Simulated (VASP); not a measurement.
Wanted: the native input for a VASP 6.6.1 run.

| Property | Result |
| --- | --- |
| Task | single point |
| Functional | PBEsol |
| Potentials or basis | VASP PAW PBE potentials, release 64 (Hg, Te) |
| Cutoff | 500 eV |
| k mesh | 6 × 6 × 6 |
| Occupations | fermi-dirac, width 0.03 eV |
| Spin | no spin polarisation |
| Dipole correction | no |
| Further INCAR settings | ALGO = Normal; EDIFF = 1e-06; NBANDS = 16 |

The structure of HgTe lies in POSCAR:

```
HgTe
1.0
    0.0000000000      3.2572079106      3.2572079106
    3.2572079106      0.0000000000      3.2572079106
    3.2572079106      3.2572079106      0.0000000000
Hg Te
1 1
Direct
    0.0000000000      0.0000000000      0.0000000000
    0.2500000000      0.2500000000      0.2500000000
```

One way to write it, as run:

INCAR

```
SYSTEM = HgTe
PREC     = Accurate       ! precision mode
ENCUT    = 500            ! plane-wave cutoff, eV
EDIFF    = 1E-6           ! SCF threshold, eV
ISMEAR   = -1             ! smearing method
SIGMA    = 0.03           ! smearing width, eV
LREAL    = .False.        ! projectors in reciprocal space
LASPH    = .True.         ! aspherical terms in the spheres
NELM     = 120            ! most SCF steps
ALGO     = Normal         ! electronic algorithm
ISIF     = 2              ! what is computed and relaxed
LWAVE    = .False.        ! write WAVECAR
LCHARG   = .True.         ! write CHGCAR
GGA      = PS             ! functional
LELF     = .True.         ! ELF
LVHAR    = .True.       
NBANDS   = 16             ! bands
GGA_COMPAT= .False.
```

KPOINTS

```
Automatic mesh
0
Gamma
  6 6 6
  0 0 0
```

Potentials or basis: VASP PAW PBE potentials, release 64 (Hg, Te).

Command:

```bash
$ cat potpaw_PBE.64/Hg/POTCAR potpaw_PBE.64/Te/POTCAR > POTCAR
$ mpirun -np 1 vasp_std > vasp.out
```

Results of the run:

```json
{
  "Pressure": "0.1 GPa",
  "Band gap on the k mesh": "zero (filled and empty bands touch)"
}
```

Caveat: semilocal functionals underestimate gaps, and a narrow one can read as zero; the PAW data sets were made with another functional, which shifts forces and pressure a little; spin-orbit coupling is left out, which moves the levels of the heavy elements.

Run time: 14 s on 1 thread of Intel Xeon 8481C (shared host), peak memory 0.21 GiB.
